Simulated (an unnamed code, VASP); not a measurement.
**MnSi4C: VASP beside the unnamed code**

```xyz
6
Lattice="0.0000 3.4448 3.4448 3.4448 0.0000 3.4448 3.4448 3.4448 0.0000" Properties=species:S:1:pos:R:3 pbc="T T T"
Mn    5.1672    5.1672    5.1672
Si    2.5819    4.3077    4.3077
Si    2.5819    2.5819    2.5819
Si    4.3077    2.5819    4.3077
Si    4.3077    4.3077    2.5819
C     0.0000    0.0000    0.0000
```

Change from the starting cell: species swapped into the CaErAl4 type (F-43m, No. 216).

Alike in both runs: functional PBE; k mesh 4 × 4 × 4; occupations gaussian, width 0.1 eV; collinear spin.

The unnamed code relaxed the structure, and its values are those at the end. VASP's run is a single point on that final structure, the one shown.

```csv
,VASP,unnamed code
version,VASP 6.6.1,unnamed code
potentials or method,"VASP PAW PBE potentials, release 64 (Mn_pv, Si, C)","scalar-relativistic, plane waves, PAW"
plane-wave cutoff (eV),520,420
valence electrons in the cell,33,35
```

The unnamed code gave:

```
gap on the k mesh at the Fermi level (eV)                     : none
pressure (GPa)                                                : -0.1
rms of the force components (eV/Å)                            : 0.005
net moment per atom (μB)                                      : 0.48
size of the moment on the site where the two differ most (μB) : 0.39
```

Q: Estimate VASP's values.

A: gap on the k mesh at the Fermi level (eV): none; pressure (GPa): -0.2; rms of the force components (eV/Å): 0.004; net moment per atom (μB): 0.48; size of the moment on the site where the two differ most (μB): 0.23.

Site moments also hang on the region over which each program counts them. A gap of «none» marks a metal or a gap that the smearing closes. VASP's potentials hold 33 valence electrons a cell and the unnamed code's 35, so a difference there can come from the potentials and not from the codes.

The k mesh is coarse, so the values compare programs but aren't converged.

Run times:

|  | VASP | unnamed code |
| --- | --- | --- |
| wall time | not given | 23 s |
| run on | 1 core | 1 thread |
| processor | Intel Xeon 6975P-C (Granite Rapids) | Arm Neoverse V2 |
| launch command | `mpirun -np 1 vasp_std > vasp.out` | `dft run input.yaml --threads 1 --pin off --max-ram 2560MiB --backend cpu --events-out ev --progress --plain --runs-dir out` |

Each time is that of a single run on a host shared with other jobs, which can slow it. The unnamed code's time covers its whole relaxation, of 5 steps. The unnamed code was a development build. These times show the scale of the cost.
